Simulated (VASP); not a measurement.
A run of VASP 6.6.1:

File INCAR:

```
SYSTEM = Cd
PREC = Accurate
ENCUT = 400
EDIFF = 1E-6
ISMEAR = 0
SIGMA = 0.1
LREAL = .False.
LASPH = .True.
NELM = 120
ALGO = Normal
ISIF = 2
LWAVE = .False.
LCHARG = .True.
LDIPOL = .True.
IDIPOL = 3
DIPOL = 0.5 0.5 0.294
GGA = PE
LELF = .True.
LVHAR = .True.
LVACPOTAV = .True.
NBANDS = 12
GGA_COMPAT = .False.
NELMDL = -8
```

File KPOINTS:

```
Automatic mesh
0
Gamma
  6 6 1
  0 0 0
```

File POSCAR:

```
Cd
1.0
    2.7555347602      0.0000000000      0.0000000000
    0.0000000000      3.5026680284      0.0000000000
    0.0000000000      0.0000000000     23.8000000000
Cd
1
Direct
    0.0000000000      0.0000000000      0.2941176471
```

Potentials or basis: VASP PAW PBE potentials, release 64 (Cd).

The run is started by

```console
$ cat potpaw_PBE.64/Cd/POTCAR > POTCAR
$ mpirun -np 1 vasp_std > vasp.out
```

Hardware: 1 thread of Intel Xeon 8481C, with other jobs on the host.

**Question.** Estimate the wall time of this run.

**Answer.** It took 27 s on 1 thread of Intel Xeon 8481C (shared host), peak memory 0.24 GiB. Counts: scf iterations 21, k points 16.
